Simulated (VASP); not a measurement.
# NaI (P6_3/mmc) in VASP: further runs

Runs on NaI. Level: PBEsol. Tasks: single point, relaxation of cell and atoms.

All numbers are computed with VASP 6.6.1; they aren't measurements. Logs are shortened: lines on timing, memory, paths and dates and some standing lists are left out, and cuts for length are marked.

**1. The cell of the first run**

The structure is hexagonal, space group P6_3/mmc (No. 194). Conventional cell: a = 4.445 Å, b = 4.445 Å, c = 7.235 Å, α = 90.00°, β = 90.00°, γ = 120.00°. Na (site symmetry -3m) has 6 I at 3.14 Å and 2 Na at 3.62 Å within 4.1 Å. Within 4.1 Å of I (site symmetry -6m2) lie 6 Na at 3.14 Å.

**2. Single point, PBEsol**

Input file INCAR:

```
SYSTEM = NaI
PREC     = Accurate       ! precision mode
ENCUT    = 520            ! plane-wave cutoff, eV
EDIFF    = 1E-6           ! SCF threshold, eV
ISMEAR   = 0              ! smearing method
SIGMA    = 0.1            ! smearing width, eV
LREAL    = .FALSE.        ! projectors in reciprocal space
LASPH    = .TRUE.         ! aspherical terms in the spheres
NELM     = 80             ! most SCF steps
ALGO     = Normal         ! electronic algorithm
ISIF     = 2              ! what is computed and relaxed
LWAVE    = .FALSE.        ! write WAVECAR
LCHARG   = .FALSE.        ! write CHGCAR
GGA      = PS             ! functional
NBANDS   = 22             ! bands
```

Input file KPOINTS:

```
regular mesh
0
G
  6 6 4
  0 0 0
```

Input file POSCAR:

```
NaI
1.0
    4.4449039080      0.0000000000      0.0000000000
   -2.2224519540      3.8493997017      0.0000000000
    0.0000000000      0.0000000000      7.2354487930
Na I
2 2
Direct
    0.0000000000      0.0000000000      0.5000000000
    0.0000000000      0.0000000000      0.0000000000
    0.3333333333      0.6666666667      0.2500000000
    0.6666666667      0.3333333333      0.7500000000
```

Potentials or basis: VASP PAW PBE potentials, release 64 (Na_pv, I).

Launch:

```sh
> cat potpaw_PBE.64/Na_pv/POTCAR potpaw_PBE.64/I/POTCAR > POTCAR
> mpirun -np 1 vasp_std > vasp.out
```

OUTCAR:

```text
SYSTEM = NaI
   PREC = Accurate
   ENCUT = 520
   EDIFF = 1E-6
   ISMEAR = 0
   LREAL = .FALSE.
   LASPH = .TRUE.
   NELM = 80
   ISIF = 2
   GGA = PS

 ion  position               nearest neighbor table
   1  0.000  0.000  0.500-   3 3.14   4 3.14   3 3.14   4 3.14   4 3.14   3 3.14
   2  0.000  0.000  0.000-   3 3.14   4 3.14   3 3.14   4 3.14   4 3.14   3 3.14
   3  0.333  0.667  0.250-   1 3.14   2 3.14   1 3.14   2 3.14   1 3.14   2 3.14
   4  0.667  0.333  0.750-   1 3.14   2 3.14   1 3.14   2 3.14   1 3.14   2 3.14

  LATTYP: Found a hexagonal cell.
 ALAT       =     4.4449039080
 C/A-ratio  =     1.6278076968

  Lattice vectors:

 A1 = (   4.4449039080,   0.0000000000,   0.0000000000)
 A2 = (  -2.2224519540,   3.8493997017,   0.0000000000)
 A3 = (   0.0000000000,   0.0000000000,   7.2354487930)

Analysis of symmetry for initial positions (statically):
=====================================================================
 Subroutine PRICEL returns:
 Original cell was already a primitive cell.

 Routine SETGRP: Setting up the symmetry group for a
 hexagonal supercell.

 Subroutine GETGRP returns: Found 24 space group operations
 (whereof 12 operations were pure point group operations)
 out of a pool of 24 trial point group operations.

The static configuration has the point symmetry D_3d.
 The point group associated with its full space group is D_6h.

Analysis of symmetry for dynamics (positions and initial velocities):
=====================================================================
 Subroutine PRICEL returns:
 Original cell was already a primitive cell.

 Routine SETGRP: Setting up the symmetry group for a
 hexagonal supercell.

 Subroutine GETGRP returns: Found 24 space group operations
 (whereof 12 operations were pure point group operations)
 out of a pool of 24 trial point group operations.

The dynamic configuration has the point symmetry D_3d.
 The point group associated with its full space group is D_6h.

 Subroutine INISYM returns: Found 24 space group operations
 (whereof 12 operations are pure point group operations),
 and found     1 'primitive' translations

----------------------------------------------------------------------------------------

                                     Primitive cell

  volume of cell :     123.8001

  direct lattice vectors                    reciprocal lattice vectors
     4.444903908  0.000000000  0.000000000     0.224976742  0.129890383  0.000000000
    -2.222451954  3.849399702  0.000000000     0.000000000  0.259780765  0.000000000
     0.000000000  0.000000000  7.235448793     0.000000000  0.000000000  0.138208428

  length of vectors
     4.444903908  4.444903908  7.235448793     0.259780765  0.259780765  0.138208428

  position of ions in fractional coordinates (direct lattice)
     0.000000000  0.000000000  0.500000000
     0.000000000  0.000000000  0.000000000
     0.333333333  0.666666667  0.250000000
     0.666666667  0.333333333  0.750000000

  ion indices of the primitive-cell ions
   primitive index   ion index
                 1           1
                 2           2
                 3           3
                 4           4

----------------------------------------------------------------------------------------

 KPOINTS: regular mesh

Automatic generation of k-mesh.
 Grid dimensions read from file:
 generate k-points for:    6    6    4

 Generating k-lattice:

  Cartesian coordinates                     Fractional coordinates (reciprocal lattice)
     0.037496124  0.021648397  0.000000000     0.166666667  0.000000000  0.000000000
     0.000000000  0.043296794  0.000000000     0.000000000  0.166666667  0.000000000
     0.000000000  0.000000000  0.034552107     0.000000000  0.000000000  0.250000000

  Length of vectors
     0.043296794  0.043296794  0.034552107

  Shift w.r.t. Gamma in fractional coordinates (k-lattice)
     0.000000000  0.000000000  0.000000000

 Subroutine IBZKPT returns following result:
 ===========================================

 Found     21 irreducible k-points:

 Following reciprocal coordinates:
            Coordinates               Weight
  0.000000  0.000000  0.000000      1.000000
  0.166667 -0.000000  0.000000      6.000000
  0.333333 -0.000000  0.000000      6.000000
  0.500000  0.000000  0.000000      3.000000
  0.166667  0.166667  0.000000      6.000000
  0.333333  0.166667  0.000000     12.000000
[... 13 lines left out ...]
  0.333333  0.166667  0.500000     12.000000
  0.333333  0.333333  0.500000      2.000000
   k-points           NKPTS =     21   k-points in BZ     NKDIM =     21   number of bands    NBANDS=     22
   number of dos      NEDOS =    301   number of ions     NIONS =      4
   total plane-waves  NPLWV =  69984
   dimension x,y,z NGX =    36 NGY =   36 NGZ =   54
   dimension x,y,z NGXF=    72 NGYF=   72 NGZF=  108
   ions per type =               2   2
   NGX,Y,Z   is equivalent  to a cutoff of  13.46, 13.46, 12.41 a.u.
   NGXF,Y,Z  is equivalent  to a cutoff of  26.93, 26.93, 24.81 a.u.
 SYSTEM =  NaI
   PREC   = accura    normal or accurate (medium, high low for compatibility)
   ISTART =      0    job   : 0-new  1-cont  2-samecut
   ICHARG =      2    charge: 1-file 2-atom 10-const
   ISPIN  =      1    spin polarized calculation?
   LNONCOLLINEAR =      F non collinear calculations
   LSORBIT =      F    spin-orbit coupling
   LASPH  =      T    aspherical Exc in radial PAW
   ENCUT  =  520.0 eV  38.22 Ry    6.18 a.u.   8.26  8.26 13.45*2*pi/ulx,y,z
   NELM   =     80;   NELMIN=  2; NELMDL= -5     # of ELM steps
   EDIFF  = 0.1E-05   stopping-criterion for ELM
   LREAL  =      F    real-space projection
   EDIFFG = 0.1E-04   stopping-criterion for IOM
   NSW    =      0    number of steps for IOM
   IBRION =     -1    ionic relax: 0-MD 1-quasi-New 2-CG
   NFREE  =      0    steps in history (QN), initial steepest desc. (CG)
   ISIF   =      2    stress and relaxation
   ISYM   =      2    0-nonsym 1-usesym 2-fastsym
   POTIM  = 0.5000    time-step for ionic-motion
   TEBEG  =    0.0;   TEEND  =   0.0 temperature during run
   PSTRESS=    0.0 pullay stress
   NELECT =      28.0000    total number of electrons
   NUPDOWN=      -1.0000    fix difference up-down
   EMIN   =  10.00;   EMAX   =-10.00  energy-range for DOS
   EFERMI =   0.00;   METHOD = LEGACY
   ISMEAR =     0;   SIGMA  =   0.10  broadening in eV -4-tet -1-fermi 0-gaus
   EFERMI_NEDOS =   21; number of points for ismear=-14 and -15
   IALGO  =     38    algorithm
   IMIX   =      4    mixing-type and parameters
     AMIX     =   0.40;   BMIX     =  1.00
     AMIX_MAG =   1.60;   BMIX_MAG =  1.00
  volume/ion in A,a.u.               =      30.95       208.86
  Fermi-wavevector in a.u.,A,eV,Ry     =   0.997441  1.884890 13.536281  0.994889
  Thomas-Fermi vector in A             =   2.129597
   LORBIT       =      0    0 simple, 1 ext, 2 COOP (PROOUT), +10 PAW based schemes
   GGA     = PS    functional components
   LHFCALC =     F    Hartree Fock is set to
   AEXX    =    0.0000 exact exchange contribution
   IVDW    =     0    specifies the selected vdW correction
   LEPSILON=     F    determine dielectric tensor
   LRPA    =     F    only Hartree local field effects (RPA)
 non-spin polarized calculation
 Gauss-broadening in eV      SIGMA  =   0.10
  energy-cutoff  :      520.00
  volume of cell :      123.80
 maximum number of plane-waves:      3357
 NGX is ok and might be reduce to    36
   NGX = 17   NGY = 17   NGZ = 27

 number of electron      28.0000004 magnetization

 Free energy of the ion-electron system (eV)
  ---------------------------------------------------
  ext. energy  EPLUGINS =         0.00000000
  ---------------------------------------------------
  free energy    TOTEN  =       -11.25261099 eV

  energy without entropy =      -11.25261099  energy(sigma->0) =      -11.25261099

 E-fermi :   1.8841     XC(G=0):  -8.2159

 val. band max:        1.3930779290   @ k =   0.0000   0.0000   0.0000
 cond. band min:       5.1132643813   @ k =   0.0000   0.0000   0.0000
 fundamental gap:      3.7201864523
 Fermi energy:         1.8841013777

 k-point     1 :       0.0000    0.0000    0.0000
  band No.  band energies     occupation
      1     -20.8348      2.00000
      2     -20.8042      2.00000
      3     -20.8042      2.00000
      4     -20.8033      2.00000
      5     -20.8008      2.00000
      6     -20.8008      2.00000
[... 14 lines left out ...]
     21       9.6321      0.00000
     22      10.2755      0.00000

 k-point     2 :       0.1667   -0.0000    0.0000
  band No.  band energies     occupation
      1     -20.8341      2.00000
      2     -20.8061      2.00000
      3     -20.8046      2.00000
      4     -20.8031      2.00000
      5     -20.8021      2.00000
      6     -20.8011      2.00000
[... 14 lines left out ...]
     21       9.6966      0.00000
     22       9.9125      0.00000

 k-point     3 :       0.3333   -0.0000    0.0000
  band No.  band energies     occupation
      1     -20.8327      2.00000
      2     -20.8098      2.00000
      3     -20.8053      2.00000
      4     -20.8048      2.00000
      5     -20.8027      2.00000
      6     -20.8017      2.00000
[... 14 lines left out ...]
     21       9.7036      0.00000
     22      11.2828      0.00000
[... 401 lines left out ...]
 k-point    20 :       0.3333    0.1667    0.5000
  band No.  band energies     occupation
      1     -20.8173      2.00000
      2     -20.8173      2.00000
      3     -20.8080      2.00000
      4     -20.8080      2.00000
      5     -20.8047      2.00000
      6     -20.8047      2.00000
[... 14 lines left out ...]
     21      10.2426      0.00000
     22      10.2426      0.00000

 k-point    21 :       0.3333    0.3333    0.5000
  band No.  band energies     occupation
      1     -20.8171      2.00000
      2     -20.8171      2.00000
      3     -20.8072      2.00000
      4     -20.8072      2.00000
      5     -20.8065      2.00000
      6     -20.8065      2.00000
[... 14 lines left out ...]
     21       9.7578      0.00000
     22       9.7578      0.00000

------------------------ aborting loop because EDIFF is reached ----------------------------------------

  FORCE on cell =-STRESS in cart. coord.  units (eV):
  Direction    XX          YY          ZZ          XY          YZ          ZX
  --------------------------------------------------------------------------------------
  -------------------------------------------------------------------------------------
  Total        0.7034329      0.7034329      1.4982496      0.0000000      0.0000000      0.0000000
  in kB        9.1035833      9.1035833     19.3898251      0.0000000      0.0000000      0.0000000
  external PRESSURE =      12.5323306 kB  Pullay stress =       0.0000000 kB

 VOLUME and BASIS-vectors are now :
 -----------------------------------------------------------------------------
  energy-cutoff  :      520.00
  volume of cell :      123.80
      direct lattice vectors                 reciprocal lattice vectors
     4.444903908  0.000000000  0.000000000     0.224976742  0.129890383  0.000000000
    -2.222451954  3.849399702  0.000000000     0.000000000  0.259780765  0.000000000
     0.000000000  0.000000000  7.235448793     0.000000000  0.000000000  0.138208428

 POSITION                                       TOTAL-FORCE (eV/Angst)
 -----------------------------------------------------------------------------------
      0.00000      0.00000      3.61772        -0.000000      0.000000      0.000000
      0.00000      0.00000      0.00000        -0.000000      0.000000      0.000000
     -0.00000      2.56627      1.80886         0.000000      0.000000     -0.000000
      2.22245      1.28313      5.42659         0.000000      0.000000     -0.000000
 -----------------------------------------------------------------------------------
    total drift:                               -0.000000      0.000000      0.000000

  FREE ENERGIE OF THE ION-ELECTRON SYSTEM (eV)
  ---------------------------------------------------
  free  energy   TOTEN  =       -11.2526109887 eV

  energy  without entropy=      -11.2526109887  energy(sigma->0) =      -11.25261099
```

It took 39 s on 1 thread of Intel Xeon Platinum 8259CL at 2.50GHz (Skylake/Cascade Lake), shared host; peak memory 0.25 GiB.

Results:

```
Free energy            : -11.2526 eV
Pressure               : 1.3 GPa
Band gap on the k mesh : 3.72 eV
```

Stress tensor (GPa, compression positive):
```
0.91 0.00 0.00
0.00 0.91 0.00
0.00 0.00 1.94
```

Caveat: the PAW data sets were made with another functional, which shifts forces and pressure a little; spin-orbit coupling is left out, which moves the levels of the heavy elements.

**3. Single point, PBEsol**

This run uses another cell than the first one, of 32.79 Å³/atom.

Input file INCAR:

```
SYSTEM = NaI
PREC = Accurate ; ENCUT = 520
EDIFF = 1E-6 ; ISMEAR = 0
SIGMA = 0.02 ; LREAL = .FALSE.
LASPH = .TRUE. ; NELM = 80
ALGO = Normal ; ISIF = 2
LWAVE = .FALSE. ; LCHARG = .TRUE.
GGA = PS ; LELF = .TRUE.
LVHAR = .TRUE. ; NBANDS = 22
```

KPOINTS is that of step 2.

Input file POSCAR:

```
NaI
1.0
    4.4614167398      0.0000000000      0.0000000000
   -2.2307083699      3.8637002336      0.0000000000
    0.0000000000      0.0000000000      7.6087426933
Na I
2 2
Direct
    0.0000000000      0.0000000000      0.5000000000
    0.0000000000      0.0000000000      0.0000000000
    0.3333333333      0.6666666667      0.2500000000
    0.6666666667      0.3333333333      0.7500000000
```

Potentials or basis: VASP PAW PBE potentials, release 64 (Na_pv, I).

Launch:

```sh
> cat potpaw_PBE.64/Na_pv/POTCAR potpaw_PBE.64/I/POTCAR > POTCAR
> mpirun -np 1 vasp_std > vasp.out
```

It took 42 s on 1 thread of Intel Xeon Platinum 8259CL at 2.50GHz (Skylake/Cascade Lake), shared host; peak memory 0.27 GiB.

The run converged. Its results:

```yaml
Free_energy: -11.2946 eV
Pressure: 0.1 GPa
Band_gap_on_the_k_mesh: 3.50 eV
```

Levels at points of the mesh, in eV from the valence-band top:
```csv
k point,band 10,band 11,band 12,band 13,band 14,band 15,band 16,band 17,band 18,band 19
"(0.00, 0.00, 0.00)",-0.26,-0.26,-0.20,0.00,0.00,3.50,5.00,7.11,7.83,7.83
"(0.50, 0.00, 0.00)",-1.83,-1.37,-0.77,-0.76,-0.35,5.10,5.30,5.30,7.43,7.65
"(0.00, 0.00, 0.50)",-1.53,-0.13,-0.13,-0.13,-0.13,4.80,4.80,7.30,7.30,7.74
"(0.50, 0.00, 0.50)",-2.24,-0.77,-0.77,-0.57,-0.57,4.84,4.84,6.00,6.00,8.66
```

Caveat: the PAW data sets were made with another functional, which shifts forces and pressure a little; spin-orbit coupling is left out, which moves the levels of the heavy elements.

**4. Relaxation of cell and atoms, PBEsol**

Input file INCAR:

```
SYSTEM = NaI
ALGO     = Normal         ! electronic algorithm
EDIFF    = 1E-6           ! SCF threshold, eV
EDIFFG   = -0.01          ! ionic threshold
ENCUT    = 600            ! plane-wave cutoff, eV
GGA      = PS             ! functional
IBRION   = 2              ! ionic algorithm
ISIF     = 3              ! what is computed and relaxed
ISMEAR   = 0              ! smearing method
LASPH    = .True.         ! aspherical terms in the spheres
LCHARG   = .False.        ! write CHGCAR
LREAL    = .False.        ! projectors in reciprocal space
LWAVE    = .False.        ! write WAVECAR
NELM     = 100            ! most SCF steps
NSW      = 80             ! ionic steps
PREC     = Accurate       ! precision mode
SIGMA    = 0.02           ! smearing width, eV
```

Input file KPOINTS:

```
k-points
0
Gamma
  6 6 4
  0 0 0
```

Input file POSCAR:

```
NaI
1.0
    4.4449039080      0.0000000000      0.0000000000
   -2.2224519540      3.8493997017      0.0000000000
    0.0000000000      0.0000000000      7.2354487930
Na I
2 2
Direct
    0.0000000000      0.0000000000      0.5000000000
    0.0000000000      0.0000000000      0.0000000000
    0.3333333333      0.6666666667      0.2500000000
    0.6666666667      0.3333333333      0.7500000000
```

Launch:

```sh
> cat potpaw_PBE.64/Na_pv/POTCAR potpaw_PBE.64/I/POTCAR > POTCAR
> mpirun -np 1 vasp_std > vasp.out
```

Wall time 3.7 min (1 thread of Intel Xeon Platinum 8259CL at 2.50GHz (Skylake/Cascade Lake), shared host); peak memory 0.31 GiB.

Results (log left out):

```
Free energy                           : -11.2945 eV
Relaxed volume                        : 33.00 Å³/atom
Relaxed cell                          : a = 4.467 Å, b = 4.467 Å, c = 7.638 Å, α = 90.00°, β = 90.00°, γ = 120.00°
Space group after relaxing (to 0.1 Å) : P6_3/mmc (No. 194)
Energy gained by relaxing             : 10.4 meV/atom
Ionic steps                           : 10
Pressure after relaxing               : 0.0 GPa
Band gap on the k mesh                : 3.48 eV
```

Step by step:
```tsv
step	energy change (eV)	largest force (eV/Å)	pressure (GPa)	volume (Å³)
1	0.0000	0.0000	1.25	123.80
2	-0.0279	0.0000	0.51	128.16
3	-0.0360	0.0000	-0.27	133.87
4	-0.0366	0.0000	-0.09	132.64
5	-0.0367	0.0000	-0.14	132.82
6	-0.0389	0.0000	-0.05	132.62
7	-0.0411	0.0000	-0.08	132.28
8	-0.0401	0.0000	0.02	131.56
9	-0.0416	0.0000	-0.04	132.03
10	-0.0416	0.0000	-0.03	132.01
```

Final structure:
```
CELL_PARAMETERS angstrom
4.46737 0.00000 0.00000
-2.23369 3.86886 0.00000
0.00000 0.00000 7.63795
ATOMIC_POSITIONS crystal
Na 0.00000 0.00000 0.50000
Na 0.00000 0.00000 0.00000
I 0.33333 0.66667 0.25000
I 0.66667 0.33333 0.75000
```

Levels at points of the mesh, in eV from the valence-band top:
```csv
k point,band 11,band 12,band 13,band 14,band 15,band 16,band 17,band 18
"(0.00, 0.00, 0.00)",-0.25,-0.21,0.00,0.00,3.48,5.00,7.10,7.83
"(0.50, 0.00, 0.00)",-1.36,-0.76,-0.76,-0.35,5.11,5.28,5.29,7.43
"(0.00, 0.00, 0.50)",-0.13,-0.13,-0.13,-0.13,4.78,4.78,7.27,7.27
"(0.50, 0.00, 0.50)",-0.77,-0.77,-0.57,-0.57,4.83,4.83,6.00,6.00
```

Caveat: the PAW data sets were made with another functional, which shifts forces and pressure a little; spin-orbit coupling is left out, which moves the levels of the heavy elements.

**5. Summary**

```csv
task,cell,cutoff (eV),smearing,gap on the mesh (eV),pressure (GPa)
single point,"a = 4.445, b = 4.445, c = 7.235 Å, angles 90.0, 90.0, 120.0°, 4 atoms",520,gaussian 0.1 eV,3.72,1.3
single point,"a = 4.461, b = 4.461, c = 7.609 Å, angles 90.0, 90.0, 120.0°, 4 atoms",520,gaussian 0.02 eV,3.50,0.1
relaxation of cell and atoms,"relaxed from a = 4.445, b = 4.445, c = 7.235 Å, angles 90.0, 90.0, 120.0°, 4 atoms",600,gaussian 0.02 eV,3.48,0.0
```

Alike in all rows: level PBEsol; potentials or basis VASP PAW PBE potentials, release 64 (Na_pv, I); no spin polarisation; k mesh 6 × 6 × 4.

Caveats: the PAW data sets were made with another functional, which shifts forces and pressure a little; spin-orbit coupling is left out, which moves the levels of the heavy elements.

Absolute energies hang on the potentials; compare differences alone.
